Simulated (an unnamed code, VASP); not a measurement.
## Two plane-wave programs on Ag3HO

```
H O Ag
1.0
     4.29407    0.00000    0.00000
     0.00000    4.29407    0.00000
     0.00000    0.00000    4.29407
H O Ag
1 1 3
Direct
  0.00000 0.00000 0.00000
  0.50000 0.50000 0.50000
  0.50000 0.50000 0.00000
  0.50000 0.00000 0.50000
  0.00000 0.50000 0.50000
```

Alike in both runs: task single point; functional PBEsol; k mesh 4 × 4 × 4; occupations gaussian, width 0.05 eV; no spin polarisation.

|  | VASP | unnamed code |
| --- | --- | --- |
| version | VASP 6.6.1 | unnamed code |
| potentials or method | VASP PAW PBE potentials, release 64 (H, O, Ag) | scalar-relativistic, plane waves, PAW |
| plane-wave cutoff (eV) | 600 | 420 |
| valence electrons in the cell | 40 | 64 |

|  | VASP | unnamed code | unnamed code less VASP |
| --- | --- | --- | --- |
| gap on the k mesh at the Fermi level (eV) | none | none | - |
| pressure (GPa) | 1.4 | 1.6 | +0.19 |

VASP's potentials were made for PBE, not for PBEsol. A gap of «none» marks a metal or a gap that the smearing closes. With one functional, cell and mesh, what is left measures potentials, basis and numerics. VASP's potentials hold 40 valence electrons a cell and the unnamed code's 64, so a difference there can come from the potentials and not from the codes.

The k mesh is coarse, so the values compare programs but aren't converged.

Time and hardware:

|  | VASP | unnamed code |
| --- | --- | --- |
| wall time | not given | 1.2 s |
| run on | 1 core | 1 thread |
| processor | Intel Xeon (Emerald Rapids) | not recorded |
| launch command | `mpirun -np 1 vasp_std > vasp.out` | `dft run input.yaml --threads 1 --pin off --max-ram 1228MiB --backend cpu --events-out ev --progress --plain --runs-dir out` |

Each run was timed once on a shared host, so it is rough. A time includes anything else that the run computed. The unnamed code was a development build. These times show the scale of the cost.
